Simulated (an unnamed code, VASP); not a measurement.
**Two plane-wave programs on Cs**

```xyz
1
Lattice="0.0000 3.8770 3.8770 3.8770 0.0000 3.8770 3.8770 3.8770 0.0000" Properties=species:S:1:pos:R:3 pbc="T T T"
Cs    0.0000    0.0000    0.0000
```

Alike in both runs: functional PBE; k mesh 9 × 9 × 9; occupations fermi-dirac, width 0.08 eV; no spin polarisation.

The unnamed code relaxed the structure, and its values are those at the end. VASP's run is a single point on that final structure, the one shown.

```csv
,VASP,unnamed code
version,VASP 6.6.1,unnamed code
potentials or method,"VASP PAW PBE potentials, release 64 (Cs_sv)","PAW with the unnamed code's default frozen-core files, scalar-relativistic"
plane-wave cutoff (eV),520,420
valence electrons in the cell,9,9
```

```tsv
	VASP	unnamed code	unnamed code less VASP
pressure (GPa)	0.0	0.0	+0.01
```

With one functional, cell and mesh, what is left measures potentials, basis and numerics.

Neither program's run includes spin-orbit coupling.

How long it took:

|  | unnamed code | VASP |
| --- | --- | --- |
| wall time | 3.2 s | not given |
| run on | 1 thread | 1 core |
| processor | Intel Xeon 6975P-C (Granite Rapids) | Intel Xeon 6975P-C (Granite Rapids) |
| launch command | `dft run input.yaml --threads 1 --pin off --max-ram 3584MiB --backend cpu --events-out ev --progress --plain --runs-dir out` | `mpirun -np 1 vasp_std > vasp.out` |

Each run was timed once on a shared host, so it is rough. The unnamed code's time covers its whole relaxation, of 2 steps. The unnamed code was a development build.
